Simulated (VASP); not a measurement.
**B16N16O (a cell with a defect): single point with PBE**

The system is B16N16O (a cell with a defect).

```
B N O
1.0
    -3.62411    3.62411   -3.62411
     3.62411    3.62411    3.62411
     3.62411   -3.62411   -3.62411
B N O
16 16 1
Direct
  0.99792 0.99748 0.99628
  0.00577 0.26559 0.74727
  0.99993 0.49950 0.49199
  0.99475 0.74746 0.23932
  0.25477 0.99746 0.73940
  0.24410 0.24405 0.48101
  0.21869 0.47660 0.22246
  0.24654 0.74601 0.98802
  0.50295 0.00136 0.49307
  0.49038 0.22758 0.23185
  0.48095 0.47656 0.96019
  0.49786 0.74745 0.73628
  0.75158 0.00133 0.24442
  0.73951 0.24405 0.98560
  0.75050 0.49950 0.74140
  0.80977 0.80816 0.55128
  0.99658 0.99669 0.23969
  0.98144 0.24078 0.98359
  0.00200 0.50578 0.74347
  0.01218 0.75440 0.49929
  0.24430 0.98948 0.98577
  0.24207 0.24076 0.72294
  0.24700 0.49471 0.48407
  0.24313 0.74346 0.23532
  0.49819 0.99667 0.73806
  0.49749 0.24802 0.48785
  0.42785 0.41633 0.16931
  0.49383 0.74345 0.98464
  0.77296 0.03919 0.51446
  0.74639 0.24800 0.23899
  0.74259 0.49471 0.98847
  0.75783 0.75442 0.75372
  0.58666 0.66946 0.32813
```

| Quantity | Value |
| --- | --- |
| Program | VASP 6.6.1 |
| Task | single point |
| Functional | PBE |
| Potentials or basis | VASP PAW PBE potentials, release 64 (B, N, O) |
| Cutoff | 520 eV |
| k mesh | 1 × 1 × 1 |
| Occupations | fermi-dirac, width 0.01 eV |
| Spin | no spin polarisation |

The pressure is 22.3 GPa and the largest force is 0.228 eV/Å. The band gap on the k mesh is 4.06 eV.

Forces on the atoms (eV/Å):
```
B    0.004  0.022 -0.003
B    0.007  0.007 -0.030
B   -0.005 -0.003  0.003
B   -0.003 -0.003 -0.002
B    0.020  0.005 -0.002
B   -0.004  0.008  0.003
B    0.019  0.015  0.000
B    0.003  0.002 -0.012
B   -0.020 -0.007  0.003
B    0.000  0.000 -0.012
B    0.015  0.023  0.006
B   -0.004  0.000  0.005
B   -0.002 -0.019  0.001
B    0.005 -0.004  0.001
B   -0.004 -0.005  0.002
B    0.048  0.050 -0.043
N   -0.002 -0.005  0.002
N   -0.020 -0.006  0.006
N    0.002  0.000  0.011
N   -0.018 -0.006  0.005
N    0.002 -0.001  0.017
N   -0.009 -0.016  0.007
N    0.005  0.003 -0.005
N    0.002  0.001 -0.006
N   -0.003  0.000  0.000
N    0.007  0.002 -0.003
N   -0.156 -0.160  0.049
N   -0.001  0.004 -0.006
N   -0.022 -0.022  0.018
N    0.004  0.007  0.001
N    0.004  0.001 -0.004
N   -0.009 -0.017  0.010
O    0.134  0.126 -0.020
```

Stress tensor (GPa, compression positive):
```
 20.92  14.77 -10.67
 14.77  20.91 -10.67
-10.67 -10.67  24.94
```

Levels at points of the mesh, in eV from the valence-band top:
| k point | band 63 | band 64 | band 65 | band 66 | band 67 | band 68 | band 69 | band 70 | band 71 | band 72 |
| --- | --- | --- | --- | --- | --- | --- | --- | --- | --- | --- |
| (0.00, 0.00, 0.00) | -0.97 | -0.60 | -0.15 | -0.04 | 0.00 | 4.06 | 4.75 | 5.62 | 7.88 | 8.38 |

It took 76 s on 1 thread of Intel Xeon 8481C (shared host), peak memory 0.32 GiB.

Caveat: the k points lie up to 1.23 Å⁻¹ apart.
